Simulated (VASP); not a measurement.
# LuInBr6 in VASP: single point with PBEsol

Aim: the single point of LuInBr6 with PBEsol.

All numbers are computed with VASP 6.6.1; they aren't measurements. Logs are shortened: lines on timing, memory, paths and dates and some standing lists are left out, and cuts for length are marked.

## 1. The cell of the first run

The typed cell holds 8 atoms: a = 3.901 Å, b = 5.399 Å, c = 12.141 Å, α = 90.00°, β = 90.01°, γ = 90.00°.

## 2. Single point, PBEsol

INCAR reads:

```
ALGO = Normal
EDIFF = 1E-6
ENCUT = 600
GGA = PS
GGA_COMPAT = False
ISIF = 2
ISMEAR = -1
LASPH = True
LCHARG = False
LREAL = False
LWAVE = False
NBANDS = 50
NELM = 120
PREC = Accurate
SIGMA = 0.05
```

KPOINTS reads:

```
k-points
0
Gamma
  4 4 2
```

POSCAR reads:

```
LuInBr6
1.0
    3.9014349506     -0.0103461259      0.0009873574
    0.0143405133      5.3992134106      0.0000687209
   -0.0044874376     -0.0007997935     12.1413556391
Lu Br In
1 6 1
Direct
    0.4948688957      0.3832777360      0.3770791049
    0.4915151705      0.8832639454      0.0296910659
   -0.0050258422      0.3832868980      0.5337134273
   -0.0051404488      0.3832550887      0.2204418372
    0.4915093540     -0.1167762834      0.7244821608
    0.4950669776     -0.1167224760      0.3770751236
    0.0669611854      0.3832412531      0.8770427880
   -0.0188605110     -0.1167608056     -0.1229119111
```

Potentials or basis: VASP PAW PBE potentials, release 64 (Lu, Br, In_d).

Launch:

```sh
$ cat potpaw_PBE.64/Lu/POTCAR potpaw_PBE.64/Br/POTCAR potpaw_PBE.64/In_d/POTCAR > POTCAR
$ mpirun -np 1 vasp_std > vasp.out
```

OUTCAR:

```text
EDIFF = 1E-6
   ENCUT = 600
   GGA = PS
   ISIF = 2
   ISMEAR = -1
   LASPH = True
   LREAL = False
   NELM = 120
   PREC = Accurate

 ion  position               nearest neighbor table
   1  0.495  0.383  0.377-   6 2.70   6 2.70   3 2.72   4 2.72   3 2.72   4 2.72
   2  0.492  0.883  0.030-   8 2.66   8 2.72
   3  0.995  0.383  0.534-   1 2.72   1 2.72
   4  0.995  0.383  0.220-   1 2.72   1 2.72
   5  0.492  0.883  0.724-   8 2.66   8 2.72
   6  0.495  0.883  0.377-   1 2.70   1 2.70
   7  0.067  0.383  0.877-   8 2.72   8 2.72
   8  0.981  0.883  0.877-   5 2.66   2 2.66   2 2.72   5 2.72   7 2.72   7 2.72

  LATTYP: Found a triclinic cell.
 ALAT       =     3.9014487938
 B/A-ratio  =     1.7073898440
 C/A-ratio  =     3.1120122642
 COS(alpha) =     0.0000242723
 COS(beta)  =     0.0001163488
 COS(gamma) =     0.5856859472

  Lattice vectors:

 A1 = (   3.9014349506,  -0.0103461259,   0.0009873574)
 A2 = (   3.8870944373,  -5.4095595365,   0.0009186365)
 A3 = (   0.0044874376,   0.0007997935, -12.1413556391)

Analysis of symmetry for initial positions (statically):
=====================================================================
 Subroutine PRICEL returns:
 Original cell was already a primitive cell.

 Routine SETGRP: Setting up the symmetry group for a
 triclinic supercell.

 Subroutine GETGRP returns: Found  1 space group operations
 (whereof  1 operations were pure point group operations)
 out of a pool of  2 trial point group operations.

The static configuration has the point symmetry C_1 .

Analysis of symmetry for dynamics (positions and initial velocities):
=====================================================================
 Subroutine PRICEL returns:
 Original cell was already a primitive cell.

 Routine SETGRP: Setting up the symmetry group for a
 triclinic supercell.

 Subroutine GETGRP returns: Found  1 space group operations
 (whereof  1 operations were pure point group operations)
 out of a pool of  2 trial point group operations.

The dynamic configuration has the point symmetry C_1 .

 Subroutine INISYM returns: Found  1 space group operations
 (whereof  1 operations are pure point group operations),
 and found     1 'primitive' translations

----------------------------------------------------------------------------------------

                                     Primitive cell

  volume of cell :     255.7556

  direct lattice vectors                    reciprocal lattice vectors
     3.901434951 -0.010346126  0.000987357     0.256314119 -0.000680781  0.000094689
     0.014340513  5.399213411  0.000068721     0.000491153  0.185210859  0.000012382
    -0.004487438 -0.000799793 12.141355639    -0.000020847 -0.000000993  0.082363118

  length of vectors
     3.901448794  5.399232455 12.141356495     0.256315041  0.185211511  0.082363121

  position of ions in fractional coordinates (direct lattice)
     0.494868896  0.383277736  0.377079105
     0.491515171  0.883263945  0.029691066
     0.994974158  0.383286898  0.533713427
     0.994859551  0.383255089  0.220441837
     0.491509354  0.883223717  0.724482161
     0.495066978  0.883277524  0.377075124
     0.066961185  0.383241253  0.877042788
     0.981139489  0.883239194  0.877088089

  ion indices of the primitive-cell ions
   primitive index   ion index
                 1           1
                 2           2
                 3           3
                 4           4
                 5           5
                 6           6
                 7           7
                 8           8

----------------------------------------------------------------------------------------

 KPOINTS: k-points

Automatic generation of k-mesh.
 Grid dimensions read from file:
 generate k-points for:    4    4    2

 Generating k-lattice:

  Cartesian coordinates                     Fractional coordinates (reciprocal lattice)
     0.064078530 -0.000170195  0.000023672     0.250000000 -0.000000000  0.000000000
     0.000122788  0.046302715  0.000003096     0.000000000  0.250000000  0.000000000
    -0.000010423 -0.000000496  0.041181559     0.000000000  0.000000000  0.500000000

  Length of vectors
     0.064078760  0.046302878  0.041181560

  Shift w.r.t. Gamma in fractional coordinates (k-lattice)
     0.000000000  0.000000000  0.000000000

 -----------------------------------------------------------------------------
|                                                                             |
|           W    W    AA    RRRRR   N    N  II  N    N   GGGG   !!!           |
|           W    W   A  A   R    R  NN   N  II  NN   N  G    G  !!!           |
|           W    W  A    A  R    R  N N  N  II  N N  N  G       !!!           |
|           W WW W  AAAAAA  RRRRR   N  N N  II  N  N N  G  GGG   !            |
|           WW  WW  A    A  R   R   N   NN  II  N   NN  G    G                |
|           W    W  A    A  R    R  N    N  II  N    N   GGGG   !!!           |
|                                                                             |
|     Your reciprocal lattice and k-lattice belong to different lattice       |
|     classes:                                                                |
|                                                                             |
|        The reciprocal lattice is simple monoclinic,                         |
|        whereas your k-lattice is triclinic.                                 |
|                                                                             |
|     Results are often still useful ...                                      |
|                                                                             |
 -----------------------------------------------------------------------------

 Subroutine IBZKPT returns following result:
 ===========================================

 Found     20 irreducible k-points:

 Following reciprocal coordinates:
            Coordinates               Weight
  0.000000  0.000000  0.000000      1.000000
  0.250000  0.000000  0.000000      2.000000
  0.500000  0.000000  0.000000      1.000000
  0.000000  0.250000 -0.000000      2.000000
  0.250000  0.250000 -0.000000      2.000000
 -0.250000  0.250000  0.000000      2.000000
[... 12 lines left out ...]
  0.250000  0.500000  0.500000      2.000000
  0.500000  0.500000  0.500000      1.000000
   k-points           NKPTS =     20   k-points in BZ     NKDIM =     20   number of bands    NBANDS=     50
   number of dos      NEDOS =    301   number of ions     NIONS =      8
   total plane-waves  NPLWV = 150528
   dimension x,y,z NGX =    32 NGY =   48 NGZ =   98
   dimension x,y,z NGXF=    64 NGYF=   96 NGZF=  196
   ions per type =               1   6   1
   NGX,Y,Z   is equivalent  to a cutoff of  13.64, 14.78, 13.42 a.u.
   NGXF,Y,Z  is equivalent  to a cutoff of  27.27, 29.56, 26.84 a.u.
 SYSTEM =  unknown system
   PREC   = accura    normal or accurate (medium, high low for compatibility)
   ISTART =      0    job   : 0-new  1-cont  2-samecut
   ICHARG =      2    charge: 1-file 2-atom 10-const
   ISPIN  =      1    spin polarized calculation?
   LNONCOLLINEAR =      F non collinear calculations
   LSORBIT =      F    spin-orbit coupling
   LASPH  =      T    aspherical Exc in radial PAW
   ENCUT  =  600.0 eV  44.10 Ry    6.64 a.u.   7.79 10.78 24.25*2*pi/ulx,y,z
   NELM   =    120;   NELMIN=  2; NELMDL= -5     # of ELM steps
   EDIFF  = 0.1E-05   stopping-criterion for ELM
   LREAL  =      F    real-space projection
   EDIFFG = 0.1E-04   stopping-criterion for IOM
   NSW    =      0    number of steps for IOM
   IBRION =     -1    ionic relax: 0-MD 1-quasi-New 2-CG
   NFREE  =      0    steps in history (QN), initial steepest desc. (CG)
   ISIF   =      2    stress and relaxation
   ISYM   =      2    0-nonsym 1-usesym 2-fastsym
   POTIM  = 0.5000    time-step for ionic-motion
   TEBEG  =    0.0;   TEEND  =   0.0 temperature during run
   PSTRESS=    0.0 pullay stress
   NELECT =      80.0000    total number of electrons
   NUPDOWN=      -1.0000    fix difference up-down
   EMIN   =  10.00;   EMAX   =-10.00  energy-range for DOS
   EFERMI =   0.00;   METHOD = LEGACY
   ISMEAR =    -1;   SIGMA  =   0.05  broadening in eV -4-tet -1-fermi 0-gaus
   EFERMI_NEDOS =   21; number of points for ismear=-14 and -15
   IALGO  =     38    algorithm
   IMIX   =      4    mixing-type and parameters
     AMIX     =   0.40;   BMIX     =  1.00
     AMIX_MAG =   1.60;   BMIX_MAG =  1.00
  volume/ion in A,a.u.               =      31.97       215.74
  Fermi-wavevector in a.u.,A,eV,Ry     =   1.111296  2.100045 16.802909  1.234979
  Thomas-Fermi vector in A             =   2.247858
   LORBIT       =      0    0 simple, 1 ext, 2 COOP (PROOUT), +10 PAW based schemes
   GGA     = PS    functional components
   LHFCALC =     F    Hartree Fock is set to
   AEXX    =    0.0000 exact exchange contribution
   IVDW    =     0    specifies the selected vdW correction
   LEPSILON=     F    determine dielectric tensor
   LRPA    =     F    only Hartree local field effects (RPA)
 non-spin polarized calculation
  energy-cutoff  :      600.00
  volume of cell :      255.76
 maximum number of plane-waves:      8568
   NGX = 15   NGY = 21   NGZ = 49

 number of electron      79.9999992 magnetization

 Free energy of the ion-electron system (eV)
  ---------------------------------------------------
  ext. energy  EPLUGINS =         0.00000000
  ---------------------------------------------------
  free energy    TOTEN  =       -29.03408657 eV

  energy without entropy =      -29.03408653  energy(sigma->0) =      -29.03408655

 E-fermi :   0.9894     XC(G=0):  -8.4849

 val. band max:        0.1705012997   @ k =   0.0000   0.5000  -0.0000
 cond. band min:       1.7581092378   @ k =   0.0000   0.0000   0.0000
 fundamental gap:      1.5876079381
 Fermi energy:         0.9893899867

 k-point     1 :       0.0000    0.0000    0.0000
  band No.  band energies     occupation
      1     -55.0536      2.00000
      2     -25.7956      2.00000
      3     -25.7697      2.00000
      4     -25.6882      2.00000
      5     -14.3806      2.00000
      6     -13.9654      2.00000
[... 42 lines left out ...]
     49       7.0005      0.00000
     50       7.1063      0.00000

 k-point     2 :       0.2500    0.0000    0.0000
  band No.  band energies     occupation
      1     -55.0526      2.00000
      2     -25.7920      2.00000
      3     -25.7553      2.00000
      4     -25.7448      2.00000
      5     -14.2509      2.00000
      6     -14.2007      2.00000
[... 42 lines left out ...]
     49       7.3404      0.00000
     50       7.7976      0.00000

 k-point     3 :       0.5000    0.0000    0.0000
  band No.  band energies     occupation
      1     -55.0516      2.00000
      2     -25.8005      2.00000
      3     -25.7883      2.00000
      4     -25.7408      2.00000
      5     -14.4745      2.00000
      6     -14.0658      2.00000
[... 42 lines left out ...]
     49       7.1786      0.00000
     50       7.5577      0.00000

 k-point     4 :       0.0000    0.2500   -0.0000
  band No.  band energies     occupation
      1     -55.0536      2.00000
      2     -25.8026      2.00000
      3     -25.7695      2.00000
      4     -25.6881      2.00000
      5     -14.3706      2.00000
      6     -13.7983      2.00000
[... 787 lines left out ...]
 k-point    19 :       0.2500    0.5000    0.5000
  band No.  band energies     occupation
      1     -55.0526      2.00000
      2     -25.8056      2.00000
      3     -25.7550      2.00000
      4     -25.7445      2.00000
      5     -14.2475      2.00000
      6     -14.1244      2.00000
[... 42 lines left out ...]
     49       7.1393      0.00000
     50       8.0264      0.00000

 k-point    20 :       0.5000    0.5000    0.5000
  band No.  band energies     occupation
      1     -55.0516      2.00000
      2     -25.8018      2.00000
      3     -25.8001      2.00000
      4     -25.7405      2.00000
      5     -14.4728      2.00000
      6     -13.6975      2.00000
[... 42 lines left out ...]
     49       7.1889      0.00000
     50       7.3308      0.00000

------------------------ aborting loop because EDIFF is reached ----------------------------------------

  FORCE on cell =-STRESS in cart. coord.  units (eV):
  Direction    XX          YY          ZZ          XY          YZ          ZX
  --------------------------------------------------------------------------------------
  -------------------------------------------------------------------------------------
  Total        0.1816666      0.1484473      0.1602705      0.0001254      0.0003459      0.0016165
  in kB        1.1380480      0.9299463      1.0040124      0.0007856      0.0021671      0.0101264
  external PRESSURE =       1.0240022 kB  Pullay stress =       0.0000000 kB

 VOLUME and BASIS-vectors are now :
 -----------------------------------------------------------------------------
  energy-cutoff  :      600.00
  volume of cell :      255.76
      direct lattice vectors                 reciprocal lattice vectors
     3.901434951 -0.010346126  0.000987357     0.256314119 -0.000680781  0.000094689
     0.014340513  5.399213411  0.000068721     0.000491153  0.185210859  0.000012382
    -0.004487438 -0.000799793 12.141355639    -0.000020847 -0.000000993  0.082363118

 POSITION                                       TOTAL-FORCE (eV/Angst)
 -----------------------------------------------------------------------------------
      1.93450      2.06398      4.57877         0.000722     -0.000566     -0.000467
      1.93015      4.76382      0.36104        -0.002776     -0.000005      0.010524
      3.88493      2.05873      6.48101         0.000048      0.000085      0.030898
      3.88589      2.05881      2.67747         0.000133      0.000069     -0.030709
      1.92701      4.76305      8.79674        -0.003445      0.000043     -0.010687
      1.94245      4.76358      4.57875        -0.000060     -0.000025      0.000024
      0.26280      2.06781     10.64858         0.004453      0.000056      0.000076
      3.83658      4.75794     10.65007         0.000924      0.000344      0.000341
 -----------------------------------------------------------------------------------
    total drift:                               -0.000280     -0.000810     -0.000328

  FREE ENERGIE OF THE ION-ELECTRON SYSTEM (eV)
  ---------------------------------------------------
  free  energy   TOTEN  =       -29.0340865730 eV

  energy  without entropy=      -29.0340865315  energy(sigma->0) =      -29.03408655
```

It took 5.5 min on 1 thread of Intel Xeon Platinum 8259CL at 2.50GHz (Skylake/Cascade Lake), shared host; peak memory 0.57 GiB.

Results:

| Property | Result |
| --- | --- |
| Free energy | -29.0341 eV |
| Pressure | 0.1 GPa |
| Largest force | 0.031 eV/Å |
| Band gap on the k mesh | 1.59 eV (least direct gap 1.62 eV) |

Forces in eV/Å, atoms in the order of the input:
```
Lu   0.001 -0.001  0.000
Br  -0.003  0.000  0.011
Br   0.000  0.000  0.031
Br   0.000  0.000 -0.031
Br  -0.003  0.000 -0.011
Br   0.000  0.000  0.000
Br   0.004  0.000  0.000
In   0.001  0.000  0.000
```

Caveat: the PAW data sets were made with another functional, which shifts forces and pressure a little; spin-orbit coupling is left out, which moves the levels of the heavy elements. A k mesh can miss the band edges.
